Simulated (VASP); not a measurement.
A run of VASP 6.6.1:

The input INCAR:

```
PREC = Accurate
ENCUT = 520
EDIFF = 1E-6
ISMEAR = -1
SIGMA = 0.05
LREAL = False
LASPH = True
NELM = 120
ALGO = Normal
ISIF = 2
LWAVE = False
LCHARG = False
GGA = PE
IVDW = 12
NBANDS = 58
GGA_COMPAT = False
```

The input KPOINTS:

```
regular mesh
0
Gamma
  1 1 1
```

File POSCAR:

```
NaH17O9
1.0
    7.1738770000      0.0000000000      0.0000000000
    0.0000000000      7.1738770000      0.0000000000
    0.0000000000      0.0000000000      7.1738770000
O H Na
9 17 1
Direct
    0.7990797723      0.5645622304      0.6008327157
    0.1467267978      0.7196666461      0.1009635376
    0.7232072699      0.9083651699      0.8676061772
   -0.0692233781      0.8565103639      0.3850916318
    0.2475509407      0.4748757192      0.5858199130
    0.6721051950      0.1799445404      0.2042689051
    1.2085515266      0.1308776273      0.7947167201
    0.3977765440      0.3975953309      1.0357161128
    0.3819691918      0.8159744027      0.8620443311
    0.8084749711      0.6936974247      0.5506227665
    0.7023538318      0.5051801139      0.5273717406
    0.2317575280      0.7749784391     -0.0016169778
    0.2214980826      0.6167376441      0.1405237363
    0.5787247258      0.8687352738      0.8701710386
    0.7549195505      0.9812267481      0.7490928545
    0.0037915342      0.7898100288      0.2948475420
   -0.1461274008      0.9468938483      0.3273822509
    0.2250108275      0.5008031222      0.4552350145
    0.2002682789      0.3469671978      0.6102279144
    0.5536058118      0.2480806404      0.1929500603
    0.6907004399      0.1377219041      0.0768482649
    1.2666790914      0.0018539487      0.8291053777
    1.1007715911      0.1363279577      0.8757468242
    0.4138069276      0.5220468653      0.9666739477
    0.3445417311      0.3229355619      0.9349059093
    0.3693539769      0.7542225773      0.7332994418
    0.8983566348      0.6403650355      0.9140803501
```

Potentials or basis: VASP PAW PBE potentials, release 64 (O, H, Na_pv).

The run is started by

```console
$ cat potpaw_PBE.64/O/POTCAR potpaw_PBE.64/H/POTCAR potpaw_PBE.64/Na_pv/POTCAR > POTCAR
$ mpirun -np 1 vasp_gam > vasp.out
```

Hardware: 1 thread of Intel Xeon 8481C, with other jobs on the host.

Estimate the wall time of this run.

It took 39 s on 1 thread of Intel Xeon 8481C, with other jobs on the host, peak memory 0.4 GiB. Counts: scf iterations 16, k points 1.
